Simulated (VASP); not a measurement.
Here is a VASP 6.6.1 calculation.

The input INCAR:

```
SYSTEM = AlAu3
PREC = Accurate ; ENCUT = 600
EDIFF = 1E-6 ; ISMEAR = 0
SIGMA = 0.1 ; LREAL = .False.
LASPH = .True. ; NELM = 100
ALGO = Fast ; ISIF = 3
LWAVE = .False. ; LCHARG = .False.
GGA = PE ; IBRION = 2
NSW = 100 ; EDIFFG = -0.01
```

The input KPOINTS:

```
regular mesh
0
Gamma
  12 12 12
  0 0 0
```

File POSCAR:

```
AlAu3
1.0
   -2.6997890045      2.6997890045      2.6997890045
    2.6997890045     -2.6997890045      2.6997890045
    2.6997890045      2.6997890045     -2.6997890045
Al Au
1 3
Direct
    0.0000000000      0.0000000000      0.0000000000
    0.5000000000      0.5000000000      0.0000000000
    0.5000000000      0.0000000000      0.5000000000
    0.0000000000      0.5000000000      0.5000000000
```

Potentials or basis: VASP PAW PBE potentials, release 64 (Al, Au).

Run with:

```bash
$ cat potpaw_PBE.64/Al/POTCAR potpaw_PBE.64/Au/POTCAR > POTCAR
$ mpirun -np 1 vasp_std > vasp.out
```

(1) Estimate the space group after relaxing (to 0.1 Å).

(2) Estimate the band gap on the k mesh.

(3) Predict the relaxed volume.

## Answers

(1) Im-3m (No. 229).

(2) zero (bands 18 and 19 overlap by 3.97 eV).

(3) 19.69 Å³/atom.

Caveat: spin-orbit coupling is left out, which moves the levels of the heavy elements.

Time and hardware: the PBE cell relaxation behind this (4 atoms in its input) took 1.9 min of wall time on one MPI rank of Intel Xeon 6975P-C (Granite Rapids). The host was shared with other jobs, which can slow a run.
